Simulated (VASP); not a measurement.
# CdS (F-43m) in VASP: single point with r2SCAN

Aim: the single point of CdS with r2SCAN.

Program: VASP 6.6.1. These are calculated values, not measurements. Logs are shortened: lines on timing, memory, paths and dates and some standing lists are left out, and cuts for length are marked.

**1. The cell of the first run**

It takes space group F-43m (No. 216, cubic). The conventional cell has a = 5.879 Å, b = 5.879 Å, c = 5.879 Å, α = 90.00°, β = 90.00°, γ = 90.00°. Within 3.4 Å of Cd (site symmetry -43m) lie 4 S at 2.55 Å. Within 3.4 Å of S (site symmetry -43m) lie 4 Cd at 2.55 Å.

**2. Single point, r2SCAN**

Contents of POSCAR:

```
CdS
1.0
    0.0000000000      2.9393400821      2.9393400821
    2.9393400821      0.0000000000      2.9393400821
    2.9393400821      2.9393400821      0.0000000000
Cd S
1 1
Direct
    0.0000000000      0.0000000000      0.0000000000
    0.7500000000      0.7500000000      0.7500000000
```

Contents of INCAR.step1:

```
SYSTEM = CdS
PREC = Accurate
ENCUT = 550
ISMEAR = 0
SIGMA = 0.02
LREAL = .False.
LASPH = .True.
NELM = 120
NBANDS = 16
GGA = PE
ALGO = Normal
EDIFF = 1E-5
LWAVE = .True.
LCHARG = .False.
GGA_COMPAT = .False.
```

Contents of INCAR.step2:

```
SYSTEM = CdS
PREC = Accurate
ENCUT = 550
EDIFF = 1E-6
ISMEAR = 0
SIGMA = 0.02
LREAL = .False.
LASPH = .True.
NELM = 120
ALGO = Normal
ISIF = 2
LWAVE = .False.
LCHARG = .False.
METAGGA = R2SCAN
LMIXTAU = .True.
NBANDS = 16
ISTART = 1
GGA_COMPAT = .False.
```

Contents of KPOINTS:

```
Automatic mesh
0
Gamma
  8 8 8
  0 0 0
```

Potentials or basis: VASP PAW PBE potentials, release 64 (Cd, S).

Launch:

```sh
cat potpaw_PBE.64/Cd/POTCAR potpaw_PBE.64/S/POTCAR > POTCAR
cp INCAR.step1 INCAR
mpirun -np 1 vasp_std > vasp.out
cp INCAR.step2 INCAR
mpirun -np 1 vasp_std > vasp.out
```

OUTCAR:

```text
SYSTEM = CdS
   PREC = Accurate
   ENCUT = 550
   EDIFF = 1E-6
   ISMEAR = 0
   LREAL = .False.
   LASPH = .True.
   NELM = 120
   ISIF = 2
   METAGGA = R2SCAN
   ISTART = 1

 ion  position               nearest neighbor table
   1  0.000  0.000  0.000-   2 2.55   2 2.55   2 2.55   2 2.55
   2  0.750  0.750  0.750-   1 2.55   1 2.55   1 2.55   1 2.55

  LATTYP: Found a face centered cubic cell.
 ALAT       =     5.8786801642

  Lattice vectors:

 A1 = (   0.0000000000,   2.9393400821,   2.9393400821)
 A2 = (   2.9393400821,   0.0000000000,   2.9393400821)
 A3 = (   2.9393400821,   2.9393400821,   0.0000000000)

Analysis of symmetry for initial positions (statically):
=====================================================================
 Subroutine PRICEL returns:
 Original cell was already a primitive cell.

 Routine SETGRP: Setting up the symmetry group for a
 face centered cubic supercell.

 Subroutine GETGRP returns: Found 24 space group operations
 (whereof 24 operations were pure point group operations)
 out of a pool of 48 trial point group operations.

The static configuration has the point symmetry T_d .

Analysis of symmetry for dynamics (positions and initial velocities):
=====================================================================
 Subroutine PRICEL returns:
 Original cell was already a primitive cell.

 Routine SETGRP: Setting up the symmetry group for a
 face centered cubic supercell.

 Subroutine GETGRP returns: Found 24 space group operations
 (whereof 24 operations were pure point group operations)
 out of a pool of 48 trial point group operations.

The dynamic configuration has the point symmetry T_d .

 Subroutine INISYM returns: Found 24 space group operations
 (whereof 24 operations are pure point group operations),
 and found     1 'primitive' translations

----------------------------------------------------------------------------------------

                                     Primitive cell

  volume of cell :      50.7902

  direct lattice vectors                    reciprocal lattice vectors
     0.000000000  2.939340082  2.939340082    -0.170106210  0.170106210  0.170106210
     2.939340082  0.000000000  2.939340082     0.170106210 -0.170106210  0.170106210
     2.939340082  2.939340082  0.000000000     0.170106210  0.170106210 -0.170106210

  length of vectors
     4.156854609  4.156854609  4.156854609     0.294632598  0.294632598  0.294632598
[... 80 lines left out ...]
   NELM   =    120;   NELMIN=  2; NELMDL=  0     # of ELM steps
   EDIFF  = 0.1E-05   stopping-criterion for ELM
   LREAL  =      F    real-space projection
   EDIFFG = 0.1E-04   stopping-criterion for IOM
   NSW    =      0    number of steps for IOM
   IBRION =     -1    ionic relax: 0-MD 1-quasi-New 2-CG
   NFREE  =      0    steps in history (QN), initial steepest desc. (CG)
   ISIF   =      2    stress and relaxation
   ISYM   =      2    0-nonsym 1-usesym 2-fastsym
   POTIM  = 0.5000    time-step for ionic-motion
   TEBEG  =    0.0;   TEEND  =   0.0 temperature during run
   PSTRESS=    0.0 pullay stress
   NELECT =      18.0000    total number of electrons
   NUPDOWN=      -1.0000    fix difference up-down
   EMIN   =  10.00;   EMAX   =-10.00  energy-range for DOS
   EFERMI =   0.00;   METHOD = LEGACY
   ISMEAR =     0;   SIGMA  =   0.02  broadening in eV -4-tet -1-fermi 0-gaus
   EFERMI_NEDOS =   21; number of points for ismear=-14 and -15
   IALGO  =     38    algorithm
   IMIX   =      4    mixing-type and parameters
     AMIX     =   0.40;   BMIX     =  1.00
     AMIX_MAG =   1.60;   BMIX_MAG =  1.00
  volume/ion in A,a.u.               =      25.40       171.37
  Fermi-wavevector in a.u.,A,eV,Ry     =   1.158526  2.189297 18.261505  1.342183
  Thomas-Fermi vector in A             =   2.295127
   LORBIT       =      0    0 simple, 1 ext, 2 COOP (PROOUT), +10 PAW based schemes
   METAGGA = R2SCAN    functional components
   LHFCALC =     F    Hartree Fock is set to
   AEXX    =    0.0000 exact exchange contribution
   IVDW    =     0    specifies the selected vdW correction
   LEPSILON=     F    determine dielectric tensor
   LRPA    =     F    only Hartree local field effects (RPA)
 non-spin polarized calculation
 Gauss-broadening in eV      SIGMA  =   0.02
  energy-cutoff  :      550.00
  volume of cell :       50.79
 maximum number of plane-waves:      1524
   NGX = 15   NGY = 15   NGZ = 15

 number of electron      18.0000005 magnetization

 Free energy of the ion-electron system (eV)
  ---------------------------------------------------
  ext. energy  EPLUGINS =         0.00000000
  ---------------------------------------------------
  free energy    TOTEN  =       -29.68595512 eV

  energy without entropy =      -29.68595512  energy(sigma->0) =      -29.68595512

 E-fermi :   0.9461     XC(G=0):  -9.6184

 val. band max:        0.8513623175   @ k =   0.0000   0.0000   0.0000
 cond. band min:       2.3894294485   @ k =   0.0000   0.0000   0.0000
 fundamental gap:      1.5380671310
 Fermi energy:         0.9460753083

 k-point     1 :       0.0000    0.0000    0.0000
  band No.  band energies     occupation
      1     -11.8791      2.00000
      2      -7.0342      2.00000
      3      -7.0342      2.00000
      4      -7.0342      2.00000
      5      -6.5539      2.00000
      6      -6.5539      2.00000
[... 433 lines left out ...]
      3      -6.8334      2.00000
      4      -6.5774      2.00000
      5      -6.5281      2.00000
      6      -6.0798      2.00000
[... 8 lines left out ...]
     15      13.6653      0.00000
     16      14.6111      0.00000

 [... further k-points ...]

------------------------ aborting loop because EDIFF is reached ----------------------------------------

  FORCE on cell =-STRESS in cart. coord.  units (eV):
  Direction    XX          YY          ZZ          XY          YZ          ZX
  --------------------------------------------------------------------------------------
  -------------------------------------------------------------------------------------
  Total        0.0836763      0.0836763      0.0836763      0.0000000      0.0000000      0.0000000
  in kB        2.6395712      2.6395712      2.6395712      0.0000000      0.0000000      0.0000000
  external PRESSURE =       2.6395712 kB  Pullay stress =       0.0000000 kB

 VOLUME and BASIS-vectors are now :
 -----------------------------------------------------------------------------
  energy-cutoff  :      550.00
  volume of cell :       50.79
      direct lattice vectors                 reciprocal lattice vectors
     0.000000000  2.939340082  2.939340082    -0.170106210  0.170106210  0.170106210
     2.939340082  0.000000000  2.939340082     0.170106210 -0.170106210  0.170106210
     2.939340082  2.939340082  0.000000000     0.170106210  0.170106210 -0.170106210

 POSITION                                       TOTAL-FORCE (eV/Angst)
 -----------------------------------------------------------------------------------
      0.00000      0.00000      0.00000        -0.000000     -0.000000     -0.000000
      4.40901      4.40901      4.40901         0.000000      0.000000      0.000000
 -----------------------------------------------------------------------------------
    total drift:                               -0.000000     -0.000000     -0.000000

  FREE ENERGIE OF THE ION-ELECTRON SYSTEM (eV)
  ---------------------------------------------------
  free  energy   TOTEN  =       -29.6859551232 eV

  energy  without entropy=      -29.6859551232  energy(sigma->0) =      -29.68595512
```

It took 61 s on 1 thread of Intel Xeon 8481C, shared host; peak memory 0.19 GiB.

Results:

| Quantity | Value |
| --- | --- |
| Free energy | -29.6860 eV |
| Pressure | 0.3 GPa |
| Band gap on the k mesh | 1.54 eV |

Levels at points of the mesh, in eV from the valence-band top:
```
           k point  band 7  band 8  band 9  band 10  band 11  band 12
(0.00, 0.00, 0.00)    0.00    0.00    0.00     1.54     7.08     7.08
(0.50, 0.00, 0.00)   -4.32   -0.73   -0.73     3.44     7.48     7.48
(0.50, 0.50, 0.00)   -3.87   -1.84   -1.84     3.88     4.73     9.69
```

Caveat: the PAW data sets were made with another functional, which shifts forces and pressure a little.
